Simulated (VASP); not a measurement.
A run of VASP 6.6.1 is set up as follows.

The input INCAR:

```
PREC = Accurate ; ENCUT = 600
EDIFF = 1E-6 ; ISMEAR = 1
SIGMA = 0.1 ; LREAL = False
LASPH = True ; NELM = 120
ALGO = Normal ; ISIF = 2
LWAVE = False ; LCHARG = False
GGA = LIBXC ; LIBXC1 = GGA_X_PBE
LIBXC2 = GGA_C_PBE_SOL ; NBANDS = 18
GGA_COMPAT = False
```

The input KPOINTS:

```
regular mesh
0
Gamma
  9 9 9
```

POSCAR

```
GaCo
1.0
    2.8780000000      0.0000000000      0.0000000000
    0.0000000000      2.8780000000      0.0000000000
    0.0000000000      0.0000000000      2.8780000000
Ga Co
1 1
Direct
    0.5000000000      0.5000000000      0.5000000000
    0.0000000000      0.0000000000      0.0000000000
```

Potentials or basis: VASP PAW PBE potentials, release 64 (Ga_d, Co).

Launch:

```bash
$ cat potpaw_PBE.64/Ga_d/POTCAR potpaw_PBE.64/Co/POTCAR > POTCAR
$ mpirun -np 1 vasp_std > vasp.out
```

Problem. Estimate the pressure.

Solution. 2.0 GPa.

Problem. Estimate the band gap on the k mesh.

Solution. Zero (bands 11 and 12 overlap by 1.04 eV).

Caveat: the PAW data sets were made with another functional, which shifts forces and pressure a little; the run has no spin polarisation. Spin polarisation is off, so any magnetic state and its effect on volume and gap are missing.

Run time: the VASP run behind this (2 atoms in its input) needed 12 s on one MPI rank of Intel Xeon Platinum 8259CL (Skylake/Cascade Lake). The host was shared with other jobs, which can slow a run.
